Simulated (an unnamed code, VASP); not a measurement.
## One calculation of Lu2BiN2, two programs

```
N Lu Bi
1.0
     0.00000    4.14716    0.00000
     4.14716    0.00000    0.00000
     2.07358    2.07358   -5.63840
N Lu Bi
2 2 1
Direct
  0.25000 0.75000 0.50000
  0.75000 0.25000 0.50000
  0.32017 0.32017 0.35966
  0.67983 0.67983 0.64034
  0.00000 0.00000 0.00000
```

Alike in both runs: functional PBE; k mesh 5 × 5 × 5; no spin polarisation.

The unnamed code relaxed the structure, and its values are those at the end. VASP's run is a single point on that final structure, the one shown.

|  | VASP | unnamed code |
| --- | --- | --- |
| version | VASP 6.6.1 | unnamed code |
| potentials or method | VASP PAW PBE potentials, release 64 (N, Lu, Bi_d) | PAW plane waves |
| plane-wave cutoff (eV) | 520 | 420 |
| occupations | fermi-dirac, width 0.1 eV | fermi-dirac |
| valence electrons in the cell | 75 | 75 |

The unnamed code gave:

```
gap on the k mesh at the Fermi level (eV) : none
pressure (GPa)                            : 0.0
rms of the force components (eV/Å)        : 0.001
```

**Question.** What did VASP give for the same quantities?

**Answer.** gap on the k mesh at the Fermi level (eV): none; pressure (GPa): 0.6; rms of the force components (eV/Å): 0.037.

A gap of «none» marks a metal or a gap that the smearing closes.

Neither program's run includes spin-orbit coupling.

Run times:

|  | unnamed code | VASP |
| --- | --- | --- |
| wall time | 66 s | not given |
| run on | 1 thread | 1 core |
| processor | Arm Neoverse V2 | virtual AMD Turin |
| launch command | `dft run input.yaml --threads 1 --pin off --max-ram 2560MiB --backend cpu --events-out ev --progress --plain --runs-dir out` | `mpirun -np 1 vasp_std > vasp.out` |

Each run was timed once on a host shared with other jobs, which can slow it. The unnamed code's time covers its whole relaxation, of 10 steps. The unnamed code was a development build.
